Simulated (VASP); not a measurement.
# ZnF2: single point with PBEsol

ZnF2:

```xyz
6
Lattice="4.6686 -0.0114 0.0173 -0.0114 4.5821 -0.1446 0.0115 -0.0959 3.2407" Properties=species:S:1:pos:R:3 pbc="T T T"
Zn   -0.0006    0.0006   -0.0011
Zn    2.3339    2.2376    1.5576
F     1.4546    1.3544   -0.0540
F     0.8754    3.5987    1.4886
F     3.2038    3.2152   -0.0722
F     3.7931    0.8763    1.6237
```

This cell differs from its parent crystal: all atoms moved at random, sigma 0.15 Å a component, cell strained at random, sigma 0.03, then relaxed in part.

```yaml
Program: VASP 6.6.1
Task: single point
Functional: PBEsol
Potentials_or_basis: VASP PAW PBE potentials, release 64 (Zn, F)
Cutoff: 520 eV
k_mesh: 6 × 6 × 8
Occupations: gaussian, width 0.05 eV
Spin: no spin polarisation
Dipole_correction: no
Further_INCAR_settings: ALGO = Normal; EDIFF = 1e-06; NBANDS = 35
```

```json
{
  "Pressure": "0.4 GPa",
  "Largest force": "0.015 eV/Å",
  "Band gap on the k mesh": "3.26 eV, indirect (least direct gap 3.27 eV)"
}
```

Forces on the atoms (eV/Å):
```
Zn   0.001 -0.002  0.003
Zn   0.002  0.000 -0.002
F    0.001  0.002 -0.011
F   -0.004  0.002 -0.014
F   -0.004 -0.001  0.009
F    0.004 -0.001  0.015
```

Stress tensor (GPa, compression positive):
```
 1.53  0.40 -0.28
 0.40  1.94  2.27
-0.28  2.27 -2.32
```

Levels at points of the mesh, in eV from the valence-band top:
```tsv
k point	band 23	band 24	band 25	band 26	band 27	band 28	band 29	band 30
(0.00, 0.00, 0.00)	-1.23	-0.47	-0.45	-0.01	3.26	9.02	9.25	9.27
(0.50, 0.00, 0.00)	-0.71	-0.70	-0.50	-0.47	5.93	5.94	10.30	10.31
(0.00, 0.50, 0.00)	-0.70	-0.69	-0.51	-0.47	5.94	5.96	9.97	9.98
(0.50, 0.50, 0.00)	-1.26	-1.24	-0.47	-0.47	6.86	6.88	8.88	8.90
(0.00, 0.00, 0.50)	-1.39	-1.37	-1.26	-1.23	7.87	7.89	11.77	11.82
(0.50, 0.00, 0.50)	-1.34	-1.33	-0.08	-0.05	8.47	8.49	10.03	10.08
(0.00, 0.50, 0.50)	-1.42	-1.41	-0.15	0.00	8.38	8.57	10.09	10.17
(0.50, 0.50, 0.50)	-1.41	-1.40	-0.75	-0.73	7.88	7.89	11.18	11.22
```

Wall time 3.9 min on 1 thread of Intel(R) Xeon(R) Platinum 8259CL CPU @ 2.50GHz (Skylake/Cascade Lake) (shared host), peak memory 0.37 GiB.

Caveat: the cell differs from its parent crystal (all atoms moved at random, sigma 0.15 Å a component, cell strained at random, sigma 0.03, then relaxed in part); the PAW data sets were made with another functional, which shifts forces and pressure a little. A k mesh can miss the band edges.
